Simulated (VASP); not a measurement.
Input of a VASP 6.6.1 run:

Contents of INCAR:

```
SYSTEM = LiPr3N2
ALGO = Normal
EDIFF = 1E-6
ENCUT = 750
GGA = PE
GGA_COMPAT = .False.
ISIF = 2
ISMEAR = 0
LASPH = .True.
LCHARG = .True.
LELF = .True.
LMAXMIX = 6
LREAL = .False.
LVHAR = .True.
LWAVE = .False.
NBANDS = 32
NELM = 200
PREC = Accurate
SIGMA = 0.1
```

Contents of KPOINTS:

```
k-points
0
Gamma
  12 12 4
  0 0 0
```

POSCAR

```
LiPr3N2
1.0
    3.6644194970      0.0000000000      0.0000000000
   -1.8322097485      3.1734803745      0.0000000000
    0.0000000000      0.0000000000     12.0984207143
Li Pr N
1 3 2
Direct
    0.0000000000      0.0000000000      0.0000000000
    0.3333333333      0.6666666667      0.2624377526
    0.6666666667      0.3333333333      0.7375622474
    0.0000000000      0.0000000000      0.5000000000
    0.3333333333      0.6666666667      0.6329558597
    0.6666666667      0.3333333333      0.3670441403
```

Potentials or basis: VASP PAW PBE potentials, release 64 (Li_sv, Pr_3, N), 4f in core.

Command:

```console
$ cat potpaw_PBE.64/Li_sv/POTCAR potpaw_PBE.64/Pr_3/POTCAR potpaw_PBE.64/N/POTCAR > POTCAR
$ mpirun -np 1 vasp_std > vasp.out
```

(1) Predict the largest force.

(2) Predict the pressure.

(3) Estimate the band gap on the k mesh.

Answers

(1) 0.010 eV/Å.

(2) -0.1 GPa.

(3) zero (bands 23 and 24 overlap by 0.64 eV).

Caveat: spin-orbit coupling is left out, which moves the levels of the heavy elements; the 4f electrons are frozen in the core, so they carry no moment and show no levels; the run has no spin polarisation.

Timing: the PBE single point behind this (6 atoms in its input) took 5.7 min of wall time on one MPI rank of Intel Xeon 6975P-C (Granite Rapids). The host was shared, so the time is rough.
